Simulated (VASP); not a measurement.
# Pb (P6_3/mmc) in VASP: notebook

Pb is run at these levels: PBE; tasks: single point, relaxation of cell and atoms.

All numbers are computed with VASP 6.6.1; they aren't measurements. Logs are shortened: lines on timing, memory, paths and dates and some standing lists are left out, and cuts for length are marked.

**1. The cell of the first run**

The structure is hexagonal, space group P6_3/mmc (No. 194). Conventional cell: a = 3.542 Å, b = 3.542 Å, c = 5.849 Å, α = 90.00°, β = 90.00°, γ = 120.00°. Pb (site symmetry -6m2) has 12 Pb at 3.54 to 3.57 Å within 4.7 Å.

This isn't the form of Pb at room conditions, which is fcc.

**2. Single point, PBE**

The input, INCAR:

```
SYSTEM = Pb
PREC = Accurate ; ENCUT = 520
EDIFF = 1E-6 ; ISMEAR = 0
SIGMA = 0.1 ; LREAL = .False.
LASPH = .True. ; NELM = 60
ALGO = Normal ; ISIF = 2
LWAVE = .False. ; LCHARG = .False.
GGA = PE ; NBANDS = 21
```

The input, KPOINTS:

```
regular mesh
0
Gamma
  12 12 6
  0 0 0
```

The input, POSCAR:

```
Pb
1.0
    3.5420401581      0.0000000000      0.0000000000
   -1.7710200791      3.0674967582      0.0000000000
    0.0000000000      0.0000000000      5.8485762319
Pb
2
Direct
    0.3333333333      0.6666666667      0.2500000000
    0.6666666667      0.3333333333      0.7500000000
```

Potentials or basis: VASP PAW PBE potentials, release 64 (Pb_d).

Started as:

```bash
$ cat potpaw_PBE.64/Pb_d/POTCAR > POTCAR
$ mpirun -np 1 vasp_std > vasp.out
```

OUTCAR:

```text
SYSTEM = Pb
   PREC = Accurate
   ENCUT = 520
   EDIFF = 1E-6
   ISMEAR = 0
   LREAL = .False.
   LASPH = .True.
   NELM = 60
   ISIF = 2
   GGA = PE

 ion  position               nearest neighbor table
   1  0.333  0.667  0.250-   2 3.57   2 3.57   2 3.57   2 3.57   2 3.57   2 3.57
   2  0.667  0.333  0.750-   1 3.57   1 3.57   1 3.57   1 3.57   1 3.57   1 3.57

  LATTYP: Found a hexagonal cell.
 ALAT       =     3.5420401581
 C/A-ratio  =     1.6511885724

  Lattice vectors:

 A1 = (   3.5420401581,   0.0000000000,   0.0000000000)
 A2 = (  -1.7710200791,   3.0674967582,   0.0000000000)
 A3 = (   0.0000000000,   0.0000000000,   5.8485762319)

Analysis of symmetry for initial positions (statically):
=====================================================================
 Subroutine PRICEL returns:
 Original cell was already a primitive cell.

 Routine SETGRP: Setting up the symmetry group for a
 hexagonal supercell.

 Subroutine GETGRP returns: Found 24 space group operations
 (whereof 12 operations were pure point group operations)
 out of a pool of 24 trial point group operations.

The static configuration has the point symmetry D_3d.
 The point group associated with its full space group is D_6h.

Analysis of symmetry for dynamics (positions and initial velocities):
=====================================================================
 Subroutine PRICEL returns:
 Original cell was already a primitive cell.

 Routine SETGRP: Setting up the symmetry group for a
 hexagonal supercell.

 Subroutine GETGRP returns: Found 24 space group operations
 (whereof 12 operations were pure point group operations)
 out of a pool of 24 trial point group operations.

The dynamic configuration has the point symmetry D_3d.
 The point group associated with its full space group is D_6h.

 Subroutine INISYM returns: Found 24 space group operations
 (whereof 12 operations are pure point group operations),
 and found     1 'primitive' translations

----------------------------------------------------------------------------------------

                                     Primitive cell

  volume of cell :      63.5459

  direct lattice vectors                    reciprocal lattice vectors
     3.542040158  0.000000000  0.000000000     0.282323168  0.162999357  0.000000000
    -1.771020079  3.067496758  0.000000000     0.000000000  0.325998715  0.000000000
     0.000000000  0.000000000  5.848576232     0.000000000  0.000000000  0.170981784

  length of vectors
     3.542040158  3.542040158  5.848576232     0.325998715  0.325998715  0.170981784

  position of ions in fractional coordinates (direct lattice)
     0.333333333  0.666666667  0.250000000
     0.666666667  0.333333333  0.750000000

  ion indices of the primitive-cell ions
   primitive index   ion index
                 1           1
                 2           2

----------------------------------------------------------------------------------------

 KPOINTS: regular mesh

Automatic generation of k-mesh.
 Grid dimensions read from file:
 generate k-points for:   12   12    6

 Generating k-lattice:

  Cartesian coordinates                     Fractional coordinates (reciprocal lattice)
     0.023526931  0.013583280  0.000000000     0.083333333 -0.000000000  0.000000000
     0.000000000  0.027166560  0.000000000     0.000000000  0.083333333  0.000000000
     0.000000000  0.000000000  0.028496964     0.000000000  0.000000000  0.166666667

  Length of vectors
     0.027166560  0.027166560  0.028496964

  Shift w.r.t. Gamma in fractional coordinates (k-lattice)
     0.000000000  0.000000000  0.000000000

 Subroutine IBZKPT returns following result:
 ===========================================

 Found     76 irreducible k-points:

 Following reciprocal coordinates:
            Coordinates               Weight
  0.000000  0.000000  0.000000      1.000000
  0.083333  0.000000  0.000000      6.000000
  0.166667  0.000000  0.000000      6.000000
  0.250000  0.000000  0.000000      6.000000
  0.333333 -0.000000  0.000000      6.000000
  0.416667 -0.000000  0.000000      6.000000
[... 16 lines left out ...]
  0.250000  0.000000  0.166667     12.000000
  0.333333 -0.000000  0.166667     12.000000
 [... further k-points ...]
   k-points           NKPTS =     76   k-points in BZ     NKDIM =     76   number of bands    NBANDS=     21
   number of dos      NEDOS =    301   number of ions     NIONS =      2
   total plane-waves  NPLWV =  37632
   dimension x,y,z NGX =    28 NGY =   28 NGZ =   48
   dimension x,y,z NGXF=    56 NGYF=   56 NGZF=   96
   ions per type =               2
   NGX,Y,Z   is equivalent  to a cutoff of  13.14, 13.14, 13.64 a.u.
   NGXF,Y,Z  is equivalent  to a cutoff of  26.28, 26.28, 27.29 a.u.
 SYSTEM =  Pb
   PREC   = accura    normal or accurate (medium, high low for compatibility)
   ISTART =      0    job   : 0-new  1-cont  2-samecut
   ICHARG =      2    charge: 1-file 2-atom 10-const
   ISPIN  =      1    spin polarized calculation?
   LNONCOLLINEAR =      F non collinear calculations
   LSORBIT =      F    spin-orbit coupling
   LASPH  =      T    aspherical Exc in radial PAW
   ENCUT  =  520.0 eV  38.22 Ry    6.18 a.u.   6.59  6.59 10.87*2*pi/ulx,y,z
   NELM   =     60;   NELMIN=  2; NELMDL= -5     # of ELM steps
   EDIFF  = 0.1E-05   stopping-criterion for ELM
   LREAL  =      F    real-space projection
   EDIFFG = 0.1E-04   stopping-criterion for IOM
   NSW    =      0    number of steps for IOM
   IBRION =     -1    ionic relax: 0-MD 1-quasi-New 2-CG
   NFREE  =      0    steps in history (QN), initial steepest desc. (CG)
   ISIF   =      2    stress and relaxation
   ISYM   =      2    0-nonsym 1-usesym 2-fastsym
   POTIM  = 0.5000    time-step for ionic-motion
   TEBEG  =    0.0;   TEEND  =   0.0 temperature during run
   PSTRESS=    0.0 pullay stress
   NELECT =      28.0000    total number of electrons
   NUPDOWN=      -1.0000    fix difference up-down
   EMIN   =  10.00;   EMAX   =-10.00  energy-range for DOS
   EFERMI =   0.00;   METHOD = LEGACY
   ISMEAR =     0;   SIGMA  =   0.10  broadening in eV -4-tet -1-fermi 0-gaus
   EFERMI_NEDOS =   21; number of points for ismear=-14 and -15
   IALGO  =     38    algorithm
   IMIX   =      4    mixing-type and parameters
     AMIX     =   0.40;   BMIX     =  1.00
     AMIX_MAG =   1.60;   BMIX_MAG =  1.00
  volume/ion in A,a.u.               =      31.77       214.41
  Fermi-wavevector in a.u.,A,eV,Ry     =   1.245752  2.354130 21.114855  1.551898
  Thomas-Fermi vector in A             =   2.379960
   LORBIT       =      0    0 simple, 1 ext, 2 COOP (PROOUT), +10 PAW based schemes
   GGA     = PE    functional components
   LHFCALC =     F    Hartree Fock is set to
   AEXX    =    0.0000 exact exchange contribution
   IVDW    =     0    specifies the selected vdW correction
   LEPSILON=     F    determine dielectric tensor
   LRPA    =     F    only Hartree local field effects (RPA)
 non-spin polarized calculation
 Gauss-broadening in eV      SIGMA  =   0.10
  energy-cutoff  :      520.00
  volume of cell :       63.55
 maximum number of plane-waves:      1761
 NGX is ok and might be reduce to    28

 number of electron      27.9999997 magnetization

 Free energy of the ion-electron system (eV)
  ---------------------------------------------------
  ext. energy  EPLUGINS =         0.00000000
  ---------------------------------------------------
  free energy    TOTEN  =        -7.10579450 eV

  energy without entropy =       -7.10050592  energy(sigma->0) =       -7.10315021

 E-fermi :   6.7929     XC(G=0):  -9.9646

 val. band max:        6.7788967624   @ k =   0.4167   0.1667   0.3333
 cond. band min:       6.8032729013   @ k =   0.2500   0.0000   0.5000
 fundamental gap:      0.0243761389
 Fermi energy:         6.7928917314

 k-point     1 :       0.0000    0.0000    0.0000
  band No.  band energies     occupation
      1     -10.3017      2.00000
      2     -10.2876      2.00000
      3     -10.2623      2.00000
      4     -10.2623      2.00000
      5     -10.2454      2.00000
      6     -10.2454      2.00000
[... 13 lines left out ...]
     20      15.8053      0.00000
     21      18.0337      0.00000

 k-point     2 :       0.0833    0.0000    0.0000
  band No.  band energies     occupation
      1     -10.3000      2.00000
      2     -10.2865      2.00000
      3     -10.2546      2.00000
      4     -10.2476      2.00000
      5     -10.2419      2.00000
      6     -10.2311      2.00000
[... 13 lines left out ...]
     20      16.2888      0.00000
     21      17.4878      0.00000

 k-point     3 :       0.1667    0.0000    0.0000
  band No.  band energies     occupation
      1     -10.3201      2.00000
      2     -10.2656      2.00000
      3     -10.2512      2.00000
      4     -10.2221      2.00000
      5     -10.2140      2.00000
      6     -10.2092      2.00000
[... 13 lines left out ...]
     20      16.4453      0.00000
     21      17.2234      0.00000

 k-point     4 :       0.2500    0.0000    0.0000
  band No.  band energies     occupation
      1     -10.3494      2.00000
      2     -10.2664      2.00000
      3     -10.2520      2.00000
      4     -10.2313      2.00000
      5     -10.2255      2.00000
      6     -10.1565      2.00000
[... 13 lines left out ...]
     20      15.8067      0.00000
     21      17.0141      0.00000

 k-point     5 :       0.3333   -0.0000    0.0000
  band No.  band energies     occupation
      1     -10.3776      2.00000
      2     -10.2845      2.00000
      3     -10.2789      2.00000
      4     -10.2475      2.00000
      5     -10.1913      2.00000
      6     -10.1508      2.00000
[... 13 lines left out ...]
     20      15.3482      0.00000
     21      16.7146      0.00000

 k-point     6 :       0.4167   -0.0000    0.0000
  band No.  band energies     occupation
      1     -10.3977      2.00000
      2     -10.3097      2.00000
      3     -10.2893      2.00000
      4     -10.2588      2.00000
      5     -10.1688      2.00000
      6     -10.1665      2.00000
[... 13 lines left out ...]
     20      15.0408      0.00000
     21      16.5285      0.00000

 k-point     7 :       0.5000    0.0000    0.0000
  band No.  band energies     occupation
      1     -10.4049      2.00000
      2     -10.3191      2.00000
      3     -10.2932      2.00000
      4     -10.2629      2.00000
      5     -10.1751      2.00000
      6     -10.1575      2.00000
[... 13 lines left out ...]
     20      14.9339      0.00000
     21      16.4665      0.00000
[... 291 lines left out ...]
      1     -10.2996      2.00000
      2     -10.2872      2.00000
      3     -10.2690      2.00000
      4     -10.2690      2.00000
      5     -10.2501      2.00000
      6     -10.2501      2.00000
[... 13 lines left out ...]
     20      15.9029      0.00000
     21      17.6015      0.00000

 k-point    21 :       0.0833    0.0000    0.1667
  band No.  band energies     occupation
      1     -10.2987      2.00000
      2     -10.2846      2.00000
      3     -10.2656      2.00000
      4     -10.2560      2.00000
      5     -10.2469      2.00000
      6     -10.2359      2.00000
[... 13 lines left out ...]
     20      16.2374      0.00000
     21      17.5432      0.00000

 k-point    22 :       0.1667    0.0000    0.1667
  band No.  band energies     occupation
      1     -10.3175      2.00000
      2     -10.2688      2.00000
      3     -10.2645      2.00000
      4     -10.2300      2.00000
      5     -10.2278      2.00000
      6     -10.1969      2.00000
[... 13 lines left out ...]
     20      16.3081      0.00000
     21      16.5158      0.00000

 k-point    23 :       0.2500    0.0000    0.1667
  band No.  band energies     occupation
      1     -10.3453      2.00000
      2     -10.2761      2.00000
      3     -10.2690      2.00000
      4     -10.2246      2.00000
      5     -10.2074      2.00000
      6     -10.1646      2.00000
[... 13 lines left out ...]
     20      15.1967      0.00000
     21      16.0515      0.00000

 k-point    24 :       0.3333   -0.0000    0.1667
  band No.  band energies     occupation
      1     -10.3720      2.00000
      2     -10.2975      2.00000
      3     -10.2848      2.00000
      4     -10.2360      2.00000
      5     -10.1903      2.00000
      6     -10.1591      2.00000
[... 13 lines left out ...]
     20      14.5728      0.00000
     21      16.2031      0.00000

 [... further k-points ...]

------------------------ aborting loop because EDIFF is reached ----------------------------------------

  FORCE on cell =-STRESS in cart. coord.  units (eV):
  Direction    XX          YY          ZZ          XY          YZ          ZX
  --------------------------------------------------------------------------------------
  -------------------------------------------------------------------------------------
  Total       -0.0176507     -0.0176507     -0.0149186      0.0000000      0.0000000     -0.0000000
  in kB       -0.4450244     -0.4450244     -0.3761409      0.0000000      0.0000000     -0.0000000
  external PRESSURE =      -0.4220633 kB  Pullay stress =       0.0000000 kB

 VOLUME and BASIS-vectors are now :
 -----------------------------------------------------------------------------
  energy-cutoff  :      520.00
  volume of cell :       63.55
      direct lattice vectors                 reciprocal lattice vectors
     3.542040158  0.000000000  0.000000000     0.282323168  0.162999357  0.000000000
    -1.771020079  3.067496758  0.000000000     0.000000000  0.325998715  0.000000000
     0.000000000  0.000000000  5.848576232     0.000000000  0.000000000  0.170981784

 POSITION                                       TOTAL-FORCE (eV/Angst)
 -----------------------------------------------------------------------------------
     -0.00000      2.04500      1.46214         0.000000     -0.000000      0.000000
      1.77102      1.02250      4.38643        -0.000000      0.000000      0.000000
 -----------------------------------------------------------------------------------
    total drift:                               -0.000000      0.000000     -0.000000

  FREE ENERGIE OF THE ION-ELECTRON SYSTEM (eV)
  ---------------------------------------------------
  free  energy   TOTEN  =        -7.1057944974 eV

  energy  without entropy=       -7.1005059164  energy(sigma->0) =       -7.10315021
```

Run time: 38 s. Hardware: 1 thread of AMD EPYC 9R45 (Zen 5), shared host; peak memory 0.2 GiB.

Results:

* Free energy: -7.1058 eV
* Pressure: 0.0 GPa
* Band gap on the k mesh: zero (bands 14 and 15 overlap by 7.48 eV)

Caveat: spin-orbit coupling is left out, which moves the levels of the heavy elements.

**3. Relaxation of cell and atoms, PBE**

The input, INCAR:

```
ALGO = Normal
EDIFF = 1E-6
EDIFFG = -0.02
ENCUT = 600
GGA = PE
IBRION = 2
ISIF = 3
ISMEAR = 0
LASPH = True
LCHARG = False
LREAL = False
LWAVE = False
NELM = 60
NSW = 90
PREC = Accurate
SIGMA = 0.1
```

The input, KPOINTS:

```
k-points
0
Gamma
  12 12 6
```

POSCAR is that of step 2.

Potentials or basis: VASP PAW PBE potentials, release 64 (Pb_d).

Started as:

```bash
$ cat potpaw_PBE.64/Pb_d/POTCAR > POTCAR
$ mpirun -np 1 vasp_std > vasp.out
```

Wall time 34 s (1 thread of AMD EPYC 9R45 (Zen 5), shared host); peak memory 0.21 GiB.

Results (log left out):

| Property | Result |
| --- | --- |
| Free energy | -7.1059 eV |
| Pressure after relaxing | 0.0 GPa |
| Band gap on the k mesh | zero (bands 14 and 15 overlap by 7.48 eV) |

Final structure:
```yaml
crystal:
  lattice:
    - [3.54204, 0.00000, 0.00000]
    - [-1.77102, 3.06750, 0.00000]
    - [0.00000, 0.00000, 5.84858]
  atoms:
    - { symbol: Pb, position: [0.33333, 0.66667, 0.25000] }
    - { symbol: Pb, position: [0.66667, 0.33333, 0.75000] }
```

Levels at points of the mesh, in eV from the Fermi level:
```csv
k point,band 11,band 12,band 13,band 14,band 15,band 16,band 17,band 18
"(0.00, 0.00, 0.00)",-11.47,-8.20,-4.02,5.40,5.40,6.95,7.04,7.04
"(0.50, 0.00, 0.00)",-8.24,-7.12,-2.91,-1.53,-0.46,1.67,2.06,5.29
"(0.00, 0.00, 0.50)",-10.36,-10.36,0.53,0.53,6.18,6.18,6.18,6.18
"(0.50, 0.00, 0.50)",-7.55,-7.55,-3.51,-3.51,3.26,3.26,3.32,3.32
```

Caveat: spin-orbit coupling is left out, which moves the levels of the heavy elements.

The gap in the log of VASP goes by the Fermi energy; the results here count the filled bands.